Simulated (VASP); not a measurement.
# ZnCu2SnSe4 (I-42m) in VASP: relaxation of cell and atoms with PBEsol

Aim: the relaxation of cell and atoms of ZnCu2SnSe4 with PBEsol.

All numbers are computed with VASP 6.6.1; they aren't measurements. Logs are shortened: lines on timing, memory, paths and dates and some standing lists are left out, and cuts for length are marked.

## Step 1: The cell of the first run

Symmetry: I-42m, No. 121, tetragonal system. Conventional cell: a = 5.688 Å, b = 5.688 Å, c = 11.338 Å, α = 90.00°, β = 90.00°, γ = 90.00°. Sn (site symmetry -42m) has 4 Se at 2.54 Å within 3.4 Å. Se (site symmetry m) has 1 Zn at 2.43 Å and 2 Cu at 2.44 Å and 1 Sn at 2.54 Å within 3.2 Å. Zn (site symmetry -42m) has 4 Se at 2.43 Å within 3.2 Å. Within 3.2 Å of Cu (site symmetry -4) lie 4 Se at 2.44 Å.

## Step 2: Relaxation of cell and atoms, PBEsol

INCAR reads:

```
PREC = Accurate
ENCUT = 600
EDIFF = 1E-6
ISMEAR = -1
SIGMA = 0.05
LREAL = False
LASPH = True
NELM = 60
ALGO = Normal
ISIF = 3
LWAVE = False
LCHARG = False
GGA = PS
IBRION = 2
NSW = 60
EDIFFG = -0.01
```

KPOINTS reads:

```
Automatic mesh
0
Gamma
  7 7 7
```

POSCAR reads:

```
ZnCu2SnSe4
1.0
   -2.8441000000      2.8441000000      5.6689000000
    2.8441000000     -2.8441000000      5.6689000000
    2.8441000000      2.8441000000     -5.6689000000
Sn Se Zn Cu
1 4 1 2
Direct
    0.5000000000      0.5000000000      0.0000000000
    0.8873000000      0.3699000000      0.0000000000
    0.1127000000      0.1127000000      0.4826000000
    0.3699000000      0.8873000000      0.0000000000
    0.6301000000      0.6301000000      0.5174000000
    0.0000000000      0.0000000000      0.0000000000
    0.2500000000      0.7500000000      0.5000000000
    0.7500000000      0.2500000000      0.5000000000
```

Potentials or basis: VASP PAW PBE potentials, release 64 (Sn_d, Se, Zn, Cu).

Command:

```console
> cat potpaw_PBE.64/Sn_d/POTCAR potpaw_PBE.64/Se/POTCAR potpaw_PBE.64/Zn/POTCAR potpaw_PBE.64/Cu/POTCAR > POTCAR
> mpirun -np 1 vasp_std > vasp.out
```

OUTCAR:

```text
PREC = Accurate
   ENCUT = 600
   EDIFF = 1E-6
   ISMEAR = -1
   LREAL = False
   LASPH = True
   NELM = 60
   ISIF = 3
   GGA = PS
   IBRION = 2
   NSW = 60
   EDIFFG = -0.01

 ion  position               nearest neighbor table
   1  0.500  0.500  0.000-   5 2.54   2 2.54   4 2.54   3 2.54
   2  0.887  0.370  0.000-   6 2.43   8 2.44   7 2.44   1 2.54
   3  0.113  0.113  0.483-   6 2.43   7 2.44   8 2.44   1 2.54
   4  0.370  0.887  0.000-   6 2.43   7 2.44   8 2.44   1 2.54
   5  0.630  0.630  0.517-   6 2.43   7 2.44   8 2.44   1 2.54
   6  0.000  0.000  0.000-   2 2.43   3 2.43   4 2.43   5 2.43
   7  0.250  0.750  0.500-   3 2.44   4 2.44   5 2.44   2 2.44
   8  0.750  0.250  0.500-   2 2.44   3 2.44   5 2.44   4 2.44

  LATTYP: Found a body centered tetragonal cell.
 ALAT       =     5.6882000000
 C/A-ratio  =     1.9932140220

  Lattice vectors:

 A1 = (  -2.8441000000,   2.8441000000,   5.6689000000)
 A2 = (   2.8441000000,  -2.8441000000,   5.6689000000)
 A3 = (   2.8441000000,   2.8441000000,  -5.6689000000)

Analysis of symmetry for initial positions (statically):
=====================================================================
 Subroutine PRICEL returns:
 Original cell was already a primitive cell.

 Routine SETGRP: Setting up the symmetry group for a
 body centered tetragonal supercell.

 Subroutine GETGRP returns: Found  8 space group operations
 (whereof  8 operations were pure point group operations)
 out of a pool of 16 trial point group operations.

The static configuration has the point symmetry D_2d.

Analysis of symmetry for dynamics (positions and initial velocities):
=====================================================================
 Subroutine PRICEL returns:
 Original cell was already a primitive cell.

 Routine SETGRP: Setting up the symmetry group for a
 body centered tetragonal supercell.

 Subroutine GETGRP returns: Found  8 space group operations
 (whereof  8 operations were pure point group operations)
 out of a pool of 16 trial point group operations.

The dynamic configuration has the point symmetry D_2d.

 Subroutine INISYM returns: Found  8 space group operations
 (whereof  8 operations are pure point group operations),
 and found     1 'primitive' translations

----------------------------------------------------------------------------------------

                                     Primitive cell

  volume of cell :     183.4208

  direct lattice vectors                    reciprocal lattice vectors
    -2.844100000  2.844100000  5.668900000     0.000000000  0.175802539  0.088200533
     2.844100000 -2.844100000  5.668900000     0.175802539  0.000000000  0.088200533
     2.844100000  2.844100000 -5.668900000     0.175802539  0.175802539  0.000000000

  length of vectors
     6.950844325  6.950844325  6.950844325     0.196687230  0.196687230  0.248622334

  position of ions in fractional coordinates (direct lattice)
     0.500000000  0.500000000  0.000000000
     0.887300000  0.369900000  0.000000000
     0.112700000  0.112700000  0.482600000
     0.369900000  0.887300000  0.000000000
     0.630100000  0.630100000  0.517400000
     0.000000000  0.000000000  0.000000000
     0.250000000  0.750000000  0.500000000
     0.750000000  0.250000000  0.500000000

  ion indices of the primitive-cell ions
   primitive index   ion index
                 1           1
                 2           2
                 3           3
                 4           4
                 5           5
                 6           6
                 7           7
                 8           8

----------------------------------------------------------------------------------------

 KPOINTS: Automatic mesh

Automatic generation of k-mesh.
 Grid dimensions read from file:
 generate k-points for:    7    7    7

 Generating k-lattice:

  Cartesian coordinates                     Fractional coordinates (reciprocal lattice)
     0.000000000  0.025114648  0.012600076     0.142857143  0.000000000  0.000000000
     0.025114648  0.000000000  0.012600076     0.000000000  0.142857143  0.000000000
     0.025114648  0.025114648  0.000000000     0.000000000  0.000000000  0.142857143

  Length of vectors
     0.028098176  0.028098176  0.035517476

  Shift w.r.t. Gamma in fractional coordinates (k-lattice)
     0.000000000  0.000000000  0.000000000

 Subroutine IBZKPT returns following result:
 ===========================================

 Found     40 irreducible k-points:

 Following reciprocal coordinates:
            Coordinates               Weight
  0.000000  0.000000  0.000000      1.000000
  0.142857  0.000000 -0.000000      8.000000
  0.285714  0.000000 -0.000000      8.000000
  0.428571  0.000000 -0.000000      8.000000
  0.142857  0.142857 -0.000000      8.000000
  0.285714  0.142857 -0.000000     16.000000
[... 16 lines left out ...]
 -0.142857  0.285714  0.142857      8.000000
 -0.428571  0.428571  0.142857      8.000000
 [... further k-points ...]
   k-points           NKPTS =     40   k-points in BZ     NKDIM =     40   number of bands    NBANDS=     43
   number of dos      NEDOS =    301   number of ions     NIONS =      8
   total plane-waves  NPLWV = 175616
   dimension x,y,z NGX =    56 NGY =   56 NGZ =   56
   dimension x,y,z NGXF=   112 NGYF=  112 NGZF=  112
   ions per type =               1   4   1   2
   NGX,Y,Z   is equivalent  to a cutoff of  13.39, 13.39, 13.39 a.u.
   NGXF,Y,Z  is equivalent  to a cutoff of  26.79, 26.79, 26.79 a.u.
 SYSTEM =  unknown system
   PREC   = accura    normal or accurate (medium, high low for compatibility)
   ISTART =      0    job   : 0-new  1-cont  2-samecut
   ICHARG =      2    charge: 1-file 2-atom 10-const
   ISPIN  =      1    spin polarized calculation?
   LNONCOLLINEAR =      F non collinear calculations
   LSORBIT =      F    spin-orbit coupling
   LASPH  =      T    aspherical Exc in radial PAW
   ENCUT  =  600.0 eV  44.10 Ry    6.64 a.u.  13.88 13.88 13.88*2*pi/ulx,y,z
   NELM   =     60;   NELMIN=  2; NELMDL= -5     # of ELM steps
   EDIFF  = 0.1E-05   stopping-criterion for ELM
   LREAL  =      F    real-space projection
   EDIFFG = -.1E-01   stopping-criterion for IOM
   NSW    =     60    number of steps for IOM
   IBRION =      2    ionic relax: 0-MD 1-quasi-New 2-CG
   NFREE  =      1    steps in history (QN), initial steepest desc. (CG)
   ISIF   =      3    stress and relaxation
   ISYM   =      2    0-nonsym 1-usesym 2-fastsym
   POTIM  = 0.5000    time-step for ionic-motion
   TEBEG  =    0.0;   TEEND  =   0.0 temperature during run
   PSTRESS=    0.0 pullay stress
   NELECT =      72.0000    total number of electrons
   NUPDOWN=      -1.0000    fix difference up-down
   EMIN   =  10.00;   EMAX   =-10.00  energy-range for DOS
   EFERMI =   0.00;   METHOD = LEGACY
   ISMEAR =    -1;   SIGMA  =   0.05  broadening in eV -4-tet -1-fermi 0-gaus
   EFERMI_NEDOS =   21; number of points for ismear=-14 and -15
   IALGO  =     38    algorithm
   IMIX   =      4    mixing-type and parameters
     AMIX     =   0.40;   BMIX     =  1.00
     AMIX_MAG =   1.60;   BMIX_MAG =  1.00
  volume/ion in A,a.u.               =      22.93       154.72
  Fermi-wavevector in a.u.,A,eV,Ry     =   1.198679  2.265174 19.549271  1.436831
  Thomas-Fermi vector in A             =   2.334561
   LORBIT       =      0    0 simple, 1 ext, 2 COOP (PROOUT), +10 PAW based schemes
   GGA     = PS    functional components
   LHFCALC =     F    Hartree Fock is set to
   AEXX    =    0.0000 exact exchange contribution
   IVDW    =     0    specifies the selected vdW correction
   LEPSILON=     F    determine dielectric tensor
   LRPA    =     F    only Hartree local field effects (RPA)
 conjugate gradient relaxation of ions
 non-spin polarized calculation
  energy-cutoff  :      600.00
  volume of cell :      183.42
 maximum number of plane-waves:      6142
   NGX = 27   NGY = 27   NGZ = 27

--------------------------------------- Ionic step        1  -------------------------------------------

 number of electron      71.9999983 magnetization

 Free energy of the ion-electron system (eV)
  ---------------------------------------------------
  ext. energy  EPLUGINS =         0.00000000
  ---------------------------------------------------
  free energy    TOTEN  =       -32.62696803 eV

  energy without entropy =      -32.62562116  energy(sigma->0) =      -32.62629459

------------------------ aborting loop because EDIFF is reached ----------------------------------------

  FORCE on cell =-STRESS in cart. coord.  units (eV):
  Direction    XX          YY          ZZ          XY          YZ          ZX
  --------------------------------------------------------------------------------------
  -------------------------------------------------------------------------------------
  Total       -0.2855449     -0.2855449      0.4801960      0.0000000     -0.0000000      0.0000000
  in kB       -2.4942296     -2.4942296      4.1945039      0.0000000     -0.0000000      0.0000000
  external PRESSURE =      -0.2646517 kB  Pullay stress =       0.0000000 kB
[... 107 lines left out ...]
  FREE ENERGIE OF THE ION-ELECTRON SYSTEM (eV)
  ---------------------------------------------------
  free  energy   TOTEN  =       -32.7681920043 eV

  energy  without entropy=      -32.7652045652  energy(sigma->0) =      -32.76669828

[... ionic steps 4 to 7 ...]

--------------------------------------- Ionic step        8  -------------------------------------------

 number of electron      71.9999989 magnetization

------------------------ aborting loop because EDIFF is reached ----------------------------------------

  FORCE on cell =-STRESS in cart. coord.  units (eV):
  Direction    XX          YY          ZZ          XY          YZ          ZX
  --------------------------------------------------------------------------------------
  -------------------------------------------------------------------------------------
  Total       -0.0034935     -0.0034935     -0.0308074      0.0000000      0.0000000      0.0000000
  in kB       -0.0307801     -0.0307801     -0.2714350      0.0000000      0.0000000      0.0000000
  external PRESSURE =      -0.1109984 kB  Pullay stress =       0.0000000 kB
[... 69 lines left out ...]
  energy  without entropy=      -32.7681380082  energy(sigma->0) =      -32.76955518

--------------------------------------- Ionic step       10  -------------------------------------------

 number of electron      71.9999989 magnetization

 Free energy of the ion-electron system (eV)
  ---------------------------------------------------
  ext. energy  EPLUGINS =         0.00000000
  ---------------------------------------------------
  free energy    TOTEN  =       -32.77098978 eV

  energy without entropy =      -32.76819076  energy(sigma->0) =      -32.76959027

 E-fermi :   4.0703     XC(G=0):  -9.7397

 val. band max:        4.0319092685   @ k =   0.0000   0.0000   0.0000
 cond. band min:       4.1970326171   @ k =   0.4286   0.4286  -0.0000
 fundamental gap:      0.1651233486
 Fermi energy:         4.0703283258

 k-point     1 :       0.0000    0.0000    0.0000
  band No.  band energies     occupation
      1     -18.1690      2.00000
      2     -18.1690      2.00000
      3     -18.1569      2.00000
      4     -18.1148      2.00000
      5     -18.1018      2.00000
      6     -10.4708      2.00000
[... 1093 lines left out ...]
     42       7.9334      0.00000
     43       8.9576      0.00000

 [... further k-points ...]
[... 5 lines left out ...]
  --------------------------------------------------------------------------------------
  -------------------------------------------------------------------------------------
  Total        0.0554394      0.0554394      0.0652317      0.0000000     -0.0000000      0.0000000
  in kB        0.4889487      0.4889487      0.5753125      0.0000000     -0.0000000      0.0000000
  external PRESSURE =       0.5177366 kB  Pullay stress =       0.0000000 kB
[... 23 lines left out ...]
  FREE ENERGIE OF THE ION-ELECTRON SYSTEM (eV)
  ---------------------------------------------------
  free  energy   TOTEN  =       -32.7709897819 eV

  energy  without entropy=      -32.7681907635  energy(sigma->0) =      -32.76959027

 reached required accuracy - stopping structural energy minimisation
```

Wall time 1.6 h (1 thread of Intel Xeon 8259CL, shared host); peak memory 0.75 GiB.

What came out:

```
Free energy                           : -32.7710 eV
Relaxed volume                        : 22.71 Å³/atom
Relaxed cell                          : a = 6.934 Å, b = 6.934 Å, c = 6.934 Å, α = 131.77°, β = 131.77°, γ = 70.59°
Space group after relaxing (to 0.1 Å) : I-42m (No. 121)
Energy gained by relaxing             : 18.0 meV/atom
Ionic steps                           : 10
Pressure after relaxing               : 0.1 GPa
Largest force after relaxing          : 0.005 eV/Å
Band gap on the k mesh                : zero (filled and empty bands touch)
```

Forces on the atoms (eV/Å):
```
Sn   0.000  0.000  0.000
Se   0.002 -0.002  0.004
Se   0.002  0.002 -0.004
Se  -0.002  0.002  0.004
Se  -0.002 -0.002 -0.004
Zn   0.000  0.000  0.000
Cu   0.000  0.000  0.000
Cu   0.000  0.000  0.000
```

The path:
| step | energy change (eV) | largest force (eV/Å) | pressure (GPa) | volume (Å³) |
| --- | --- | --- | --- | --- |
| 1 | 0.0000 | 0.8393 | -0.03 | 183.42 |
| 2 | -0.1045 | 0.4269 | -0.31 | 183.32 |
| 3 | -0.1412 | 0.0065 | -0.48 | 183.21 |
| 4 | -0.1430 | 0.0130 | 0.29 | 181.02 |
| 5 | -0.1436 | 0.0064 | 0.05 | 181.74 |
| 6 | -0.1436 | 0.0061 | 0.01 | 181.82 |
| 7 | -0.1438 | 0.0030 | -0.01 | 181.83 |
| 8 | -0.1440 | 0.0109 | -0.01 | 181.84 |
| 9 | -0.1440 | 0.0128 | -0.03 | 181.85 |
| 10 | -0.1440 | 0.0050 | 0.05 | 181.66 |

Final structure:
```cif
data_structure
_symmetry_space_group_name_H-M 'P 1'
_symmetry_Int_Tables_number 1
_cell_length_a 6.9337
_cell_length_b 6.9337
_cell_length_c 6.9337
_cell_angle_alpha 131.771
_cell_angle_beta 131.771
_cell_angle_gamma 70.592
_cell_volume 181.66
loop_
_atom_site_label
_atom_site_type_symbol
_atom_site_fract_x
_atom_site_fract_y
_atom_site_fract_z
_atom_site_occupancy
Sn1 Sn 0.50000 0.50000 0.00000 1
Se1 Se 0.89632 0.37564 0.00000 1
Se2 Se 0.10368 0.10368 0.47932 1
Se3 Se 0.37564 0.89632 0.00000 1
Se4 Se 0.62436 0.62436 0.52068 1
Zn1 Zn 0.00000 0.00000 0.00000 1
Cu1 Cu 0.25000 0.75000 0.50000 1
Cu2 Cu 0.75000 0.25000 0.50000 1
```

Levels at points of the mesh, in eV from the Fermi level:
```csv
k point,band 33,band 34,band 35,band 36,band 37,band 38,band 39,band 40
"(0.00, 0.00, 0.00)",-1.89,-0.44,-0.09,-0.04,-0.04,1.48,2.53,3.23
```

Caveat: semilocal functionals underestimate gaps, and a narrow one can read as zero; the PAW data sets were made with another functional, which shifts forces and pressure a little; spin-orbit coupling is left out, which moves the levels of the heavy elements. With open d or f shells a metallic result of PBEsol can be an artefact of self-interaction; +U or a hybrid may open a gap.

The gap in the log of VASP goes by the Fermi energy; the results here count the filled bands.